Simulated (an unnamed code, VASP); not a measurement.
# Two plane-wave programs on HfZr2Te6

```
Zr Hf Te
1.0
     3.44682    1.99002    7.10349
    -3.44682    1.99002    7.10349
     0.00000   -3.98004    7.10349
Zr Hf Te
2 1 6
Direct
  0.33331 0.33331 0.33331
  0.66669 0.66669 0.66669
  0.00000 0.00000 0.00000
  0.91612 0.58494 0.24739
  0.58494 0.24739 0.91612
  0.24739 0.91612 0.58494
  0.41506 0.75261 0.08388
  0.08388 0.41506 0.75261
  0.75261 0.08388 0.41506
```

Alike in both runs: functional PBE; k mesh 6 × 6 × 6; occupations gaussian, width 0.1 eV; no spin polarisation.

The unnamed code relaxed the structure, and its values are those at the end. VASP's run is a single point on that final structure, the one shown.

```csv
,VASP,unnamed code
version,VASP 6.6.1,unnamed code
potentials or method,"VASP PAW PBE potentials, release 64 (Zr_sv, Hf_pv, Te), cutoff 520 eV","scalar-relativistic, plane waves, PAW"
valence electrons in the cell,70,146
```

|  | VASP | unnamed code | unnamed code less VASP |
| --- | --- | --- | --- |
| gap on the k mesh at the Fermi level (eV) | none | none | - |
| pressure (GPa) | 0.0 | 0.0 | +0.04 |
| rms of the force components (eV/Å) | 0.008 | 0.001 | -0.0070 |

A gap of «none» marks a metal or a gap that the smearing closes. VASP's potentials hold 70 valence electrons a cell and the unnamed code's 146, so a difference there can come from the potentials and not from the codes.

Neither program's run includes spin-orbit coupling.

Run times:

|  | unnamed code | VASP |
| --- | --- | --- |
| wall time | 7.7 min | not given |
| run on | 1 thread | 1 core |
| processor | Intel Xeon Platinum 8259CL (Skylake/Cascade Lake) | Intel Xeon 8259CL |
| launch command | `dft run input.yaml --threads 1 --pin off --max-ram 2560MiB --backend cpu --events-out ev --progress --plain --runs-dir out` | `mpirun -np 1 vasp_std > vasp.out` |

Each time is that of a single run on a host shared with other jobs, which can slow it. The unnamed code's time covers its whole relaxation, of 6 steps. The unnamed code was a development build.
